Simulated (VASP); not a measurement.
# SnO (P6_3/mmc) in VASP: single point with PBE

Aim: the single point of SnO with PBE.

Program: VASP 6.6.1. These are calculated values, not measurements. Logs are shortened: lines on timing, memory, paths and dates and some standing lists are left out, and cuts for length are marked.

### 1 The cell of the first run

It takes space group P6_3/mmc (No. 194, hexagonal). The conventional cell has a = 4.125 Å, b = 4.125 Å, c = 5.185 Å, α = 90.00°, β = 90.00°, γ = 120.00°. Within 3.1 Å of Sn (site symmetry -6m2) lie 5 O at 2.38 to 2.59 Å. Within 3.1 Å of O (site symmetry -6m2) lie 5 Sn at 2.38 to 2.59 Å.

### 2 Single point, PBE

The input, INCAR:

```
SYSTEM = SnO
  ALGO = Normal
  EDIFF = 1E-6
  ENCUT = 600
  GGA = PE
  GGA_COMPAT = .False.
  ISIF = 2
  ISMEAR = 0
  LASPH = .True.
  LCHARG = .False.
  LREAL = .False.
  LWAVE = .False.
  NBANDS = 28
  NELM = 120
  PREC = Accurate
  SIGMA = 0.01
```

The input, KPOINTS:

```
k-points
0
Gamma
  6 6 4
  0 0 0
```

The input, POSCAR:

```
SnO
1.0
    4.1254992580      0.0000000000      0.0000000000
   -2.0627496290      3.5727871607      0.0000000000
    0.0000000000      0.0000000000      5.1854030836
Sn O
2 2
Direct
    0.3333333333      0.6666666667      0.2500000000
    0.6666666667      0.3333333333      0.7500000000
    0.6666666667      0.3333333333      0.2500000000
    0.3333333333      0.6666666667      0.7500000000
```

Potentials or basis: VASP PAW PBE potentials, release 64 (Sn_d, O).

Run with:

```
$ cat potpaw_PBE.64/Sn_d/POTCAR potpaw_PBE.64/O/POTCAR > POTCAR
$ mpirun -np 1 vasp_std > vasp.out
```

OUTCAR:

```text
SYSTEM = SnO
   EDIFF = 1E-6
   ENCUT = 600
   GGA = PE
   ISIF = 2
   ISMEAR = 0
   LASPH = .True.
   LREAL = .False.
   NELM = 120
   PREC = Accurate

 ion  position               nearest neighbor table
   1  0.333  0.667  0.250-   3 2.38   3 2.38   3 2.38   4 2.59   4 2.59   2 3.52   2 3.52   2 3.52
                             2 3.52   2 3.52   2 3.52
   2  0.667  0.333  0.750-   4 2.38   4 2.38   4 2.38   3 2.59   3 2.59   1 3.52   1 3.52   1 3.52
                             1 3.52   1 3.52   1 3.52
   3  0.667  0.333  0.250-   1 2.38   1 2.38   1 2.38   2 2.59   2 2.59
   4  0.333  0.667  0.750-   2 2.38   2 2.38   2 2.38   1 2.59   1 2.59

  LATTYP: Found a hexagonal cell.
 ALAT       =     4.1254992580
 C/A-ratio  =     1.2569152869

  Lattice vectors:

 A1 = (   4.1254992580,   0.0000000000,   0.0000000000)
 A2 = (  -2.0627496290,   3.5727871607,   0.0000000000)
 A3 = (   0.0000000000,   0.0000000000,   5.1854030836)

Analysis of symmetry for initial positions (statically):
=====================================================================
 Subroutine PRICEL returns:
 Original cell was already a primitive cell.

 Routine SETGRP: Setting up the symmetry group for a
 hexagonal supercell.

 Subroutine GETGRP returns: Found 24 space group operations
 (whereof 12 operations were pure point group operations)
 out of a pool of 24 trial point group operations.

The static configuration has the point symmetry D_3d.
 The point group associated with its full space group is D_6h.

Analysis of symmetry for dynamics (positions and initial velocities):
=====================================================================
 Subroutine PRICEL returns:
 Original cell was already a primitive cell.

 Routine SETGRP: Setting up the symmetry group for a
 hexagonal supercell.

 Subroutine GETGRP returns: Found 24 space group operations
 (whereof 12 operations were pure point group operations)
 out of a pool of 24 trial point group operations.

The dynamic configuration has the point symmetry D_3d.
 The point group associated with its full space group is D_6h.

 Subroutine INISYM returns: Found 24 space group operations
 (whereof 12 operations are pure point group operations),
 and found     1 'primitive' translations

----------------------------------------------------------------------------------------

                                     Primitive cell

  volume of cell :      76.4304

  direct lattice vectors                    reciprocal lattice vectors
     4.125499258  0.000000000  0.000000000     0.242394905  0.139946764  0.000000000
    -2.062749629  3.572787161  0.000000000     0.000000000  0.279893527  0.000000000
     0.000000000  0.000000000  5.185403084     0.000000000  0.000000000  0.192849039

  length of vectors
     4.125499258  4.125499258  5.185403084     0.279893527  0.279893527  0.192849039

  position of ions in fractional coordinates (direct lattice)
     0.333333333  0.666666667  0.250000000
     0.666666667  0.333333333  0.750000000
     0.666666667  0.333333333  0.250000000
     0.333333333  0.666666667  0.750000000

  ion indices of the primitive-cell ions
   primitive index   ion index
                 1           1
                 2           2
                 3           3
                 4           4

----------------------------------------------------------------------------------------

 KPOINTS: k-points

Automatic generation of k-mesh.
 Grid dimensions read from file:
 generate k-points for:    6    6    4

 Generating k-lattice:

  Cartesian coordinates                     Fractional coordinates (reciprocal lattice)
     0.040399151  0.023324461  0.000000000     0.166666667  0.000000000  0.000000000
     0.000000000  0.046648921  0.000000000     0.000000000  0.166666667  0.000000000
     0.000000000  0.000000000  0.048212260     0.000000000  0.000000000  0.250000000

  Length of vectors
     0.046648921  0.046648921  0.048212260

  Shift w.r.t. Gamma in fractional coordinates (k-lattice)
     0.000000000  0.000000000  0.000000000

 Subroutine IBZKPT returns following result:
 ===========================================

 Found     21 irreducible k-points:

 Following reciprocal coordinates:
            Coordinates               Weight
  0.000000  0.000000  0.000000      1.000000
  0.166667 -0.000000  0.000000      6.000000
  0.333333 -0.000000  0.000000      6.000000
  0.500000  0.000000  0.000000      3.000000
  0.166667  0.166667  0.000000      6.000000
  0.333333  0.166667  0.000000     12.000000
[... 13 lines left out ...]
  0.333333  0.166667  0.500000     12.000000
  0.333333  0.333333  0.500000      2.000000
   k-points           NKPTS =     21   k-points in BZ     NKDIM =     21   number of bands    NBANDS=     28
   number of dos      NEDOS =    301   number of ions     NIONS =      4
   total plane-waves  NPLWV =  54432
   dimension x,y,z NGX =    36 NGY =   36 NGZ =   42
   dimension x,y,z NGXF=    72 NGYF=   72 NGZF=   84
   ions per type =               2   2
   NGX,Y,Z   is equivalent  to a cutoff of  14.51, 14.51, 13.47 a.u.
   NGXF,Y,Z  is equivalent  to a cutoff of  29.01, 29.01, 26.93 a.u.
 SYSTEM =  SnO
   PREC   = accura    normal or accurate (medium, high low for compatibility)
   ISTART =      0    job   : 0-new  1-cont  2-samecut
   ICHARG =      2    charge: 1-file 2-atom 10-const
   ISPIN  =      1    spin polarized calculation?
   LNONCOLLINEAR =      F non collinear calculations
   LSORBIT =      F    spin-orbit coupling
   LASPH  =      T    aspherical Exc in radial PAW
   ENCUT  =  600.0 eV  44.10 Ry    6.64 a.u.   8.24  8.24 10.36*2*pi/ulx,y,z
   NELM   =    120;   NELMIN=  2; NELMDL= -5     # of ELM steps
   EDIFF  = 0.1E-05   stopping-criterion for ELM
   LREAL  =      F    real-space projection
   EDIFFG = 0.1E-04   stopping-criterion for IOM
   NSW    =      0    number of steps for IOM
   IBRION =     -1    ionic relax: 0-MD 1-quasi-New 2-CG
   NFREE  =      0    steps in history (QN), initial steepest desc. (CG)
   ISIF   =      2    stress and relaxation
   ISYM   =      2    0-nonsym 1-usesym 2-fastsym
   POTIM  = 0.5000    time-step for ionic-motion
   TEBEG  =    0.0;   TEEND  =   0.0 temperature during run
   PSTRESS=    0.0 pullay stress
   NELECT =      40.0000    total number of electrons
   NUPDOWN=      -1.0000    fix difference up-down
   EMIN   =  10.00;   EMAX   =-10.00  energy-range for DOS
   EFERMI =   0.00;   METHOD = LEGACY
   ISMEAR =     0;   SIGMA  =   0.01  broadening in eV -4-tet -1-fermi 0-gaus
   EFERMI_NEDOS =   21; number of points for ismear=-14 and -15
   IALGO  =     38    algorithm
   IMIX   =      4    mixing-type and parameters
     AMIX     =   0.40;   BMIX     =  1.00
     AMIX_MAG =   1.60;   BMIX_MAG =  1.00
  volume/ion in A,a.u.               =      19.11       128.94
  Fermi-wavevector in a.u.,A,eV,Ry     =   1.319287  2.493092 23.681204  1.740519
  Thomas-Fermi vector in A             =   2.449196
   LORBIT       =      0    0 simple, 1 ext, 2 COOP (PROOUT), +10 PAW based schemes
   GGA     = PE    functional components
   LHFCALC =     F    Hartree Fock is set to
   AEXX    =    0.0000 exact exchange contribution
   IVDW    =     0    specifies the selected vdW correction
   LEPSILON=     F    determine dielectric tensor
   LRPA    =     F    only Hartree local field effects (RPA)
 non-spin polarized calculation
 Gauss-broadening in eV      SIGMA  =   0.01
  energy-cutoff  :      600.00
  volume of cell :       76.43
 maximum number of plane-waves:      2583
 NGX is ok and might be reduce to    36

 number of electron      39.9999990 magnetization

 Free energy of the ion-electron system (eV)
  ---------------------------------------------------
  ext. energy  EPLUGINS =         0.00000000
  ---------------------------------------------------
  free energy    TOTEN  =       -20.91602853 eV

  energy without entropy =      -20.91602853  energy(sigma->0) =      -20.91602853

 E-fermi :   6.7284     XC(G=0):  -9.8320

 val. band max:        6.6686539004   @ k =   0.3333   0.3333   0.5000
 cond. band min:       7.0762920869   @ k =   0.3333   0.3333   0.5000
 fundamental gap:      0.4076381865
 Fermi energy:         6.7283756848

 k-point     1 :       0.0000    0.0000    0.0000
  band No.  band energies     occupation
      1     -15.4274      2.00000
      2     -15.2505      2.00000
      3     -15.2505      2.00000
      4     -15.1986      2.00000
      5     -15.1986      2.00000
      6     -15.1955      2.00000
[... 20 lines left out ...]
     27      13.7171      0.00000
     28      16.1700      0.00000

 k-point     2 :       0.1667   -0.0000    0.0000
  band No.  band energies     occupation
      1     -15.4222      2.00000
      2     -15.2549      2.00000
      3     -15.2499      2.00000
      4     -15.2243      2.00000
      5     -15.1948      2.00000
      6     -15.1894      2.00000
[... 20 lines left out ...]
     27      14.9787      0.00000
     28      15.3296      0.00000

 k-point     3 :       0.3333   -0.0000    0.0000
  band No.  band energies     occupation
      1     -15.4094      2.00000
      2     -15.2734      2.00000
      3     -15.2630      2.00000
      4     -15.2482      2.00000
      5     -15.1840      2.00000
      6     -15.1829      2.00000
[... 20 lines left out ...]
     27      14.5684      0.00000
     28      14.6521      0.00000

 k-point     4 :       0.5000    0.0000    0.0000
  band No.  band energies     occupation
      1     -15.3999      2.00000
      2     -15.3009      2.00000
      3     -15.2667      2.00000
      4     -15.2472      2.00000
      5     -15.1892      2.00000
      6     -15.1781      2.00000
[... 485 lines left out ...]
     27      15.5759      0.00000
     28      15.5759      0.00000

 k-point    20 :       0.3333    0.1667    0.5000
  band No.  band energies     occupation
      1     -15.2866      2.00000
      2     -15.2866      2.00000
      3     -15.2352      2.00000
      4     -15.2352      2.00000
      5     -15.2190      2.00000
      6     -15.2190      2.00000
[... 20 lines left out ...]
     27      16.0300      0.00000
     28      16.0300      0.00000

 k-point    21 :       0.3333    0.3333    0.5000
  band No.  band energies     occupation
      1     -15.2755      2.00000
      2     -15.2755      2.00000
      3     -15.2450      2.00000
      4     -15.2450      2.00000
      5     -15.2179      2.00000
      6     -15.2179      2.00000
[... 20 lines left out ...]
     27      16.5665      0.00000
     28      16.5665      0.00000

------------------------ aborting loop because EDIFF is reached ----------------------------------------

  FORCE on cell =-STRESS in cart. coord.  units (eV):
  Direction    XX          YY          ZZ          XY          YZ          ZX
  --------------------------------------------------------------------------------------
  -------------------------------------------------------------------------------------
  Total        1.2054420      1.2054420      1.0529559      0.0000000      0.0000000      0.0000000
  in kB       25.2691556     25.2691556     22.0726550      0.0000000      0.0000000      0.0000000
  external PRESSURE =      24.2036554 kB  Pullay stress =       0.0000000 kB

 VOLUME and BASIS-vectors are now :
 -----------------------------------------------------------------------------
  energy-cutoff  :      600.00
  volume of cell :       76.43
      direct lattice vectors                 reciprocal lattice vectors
     4.125499258  0.000000000  0.000000000     0.242394905  0.139946764  0.000000000
    -2.062749629  3.572787161  0.000000000     0.000000000  0.279893527  0.000000000
     0.000000000  0.000000000  5.185403084     0.000000000  0.000000000  0.192849039

 POSITION                                       TOTAL-FORCE (eV/Angst)
 -----------------------------------------------------------------------------------
     -0.00000      2.38186      1.29635         0.000000     -0.000000      0.000000
      2.06275      1.19093      3.88905        -0.000000      0.000000      0.000000
      2.06275      1.19093      1.29635         0.000000      0.000000      0.000000
     -0.00000      2.38186      3.88905        -0.000000     -0.000000      0.000000
 -----------------------------------------------------------------------------------
    total drift:                                0.000000     -0.000000      0.000000

  FREE ENERGIE OF THE ION-ELECTRON SYSTEM (eV)
  ---------------------------------------------------
  free  energy   TOTEN  =       -20.9160285281 eV

  energy  without entropy=      -20.9160285281  energy(sigma->0) =      -20.91602853
```

Run time: 2 min. Hardware: 1 thread of Intel Xeon 8481C, shared host; peak memory 0.23 GiB.

What came out:

- Free energy: -20.9160 eV
- Pressure: 2.4 GPa
- Band gap on the k mesh: 0.41 eV

Caveat: semilocal functionals underestimate gaps, and a narrow one can read as zero; spin-orbit coupling is left out, which moves the levels of the heavy elements. A k mesh can miss the band edges.
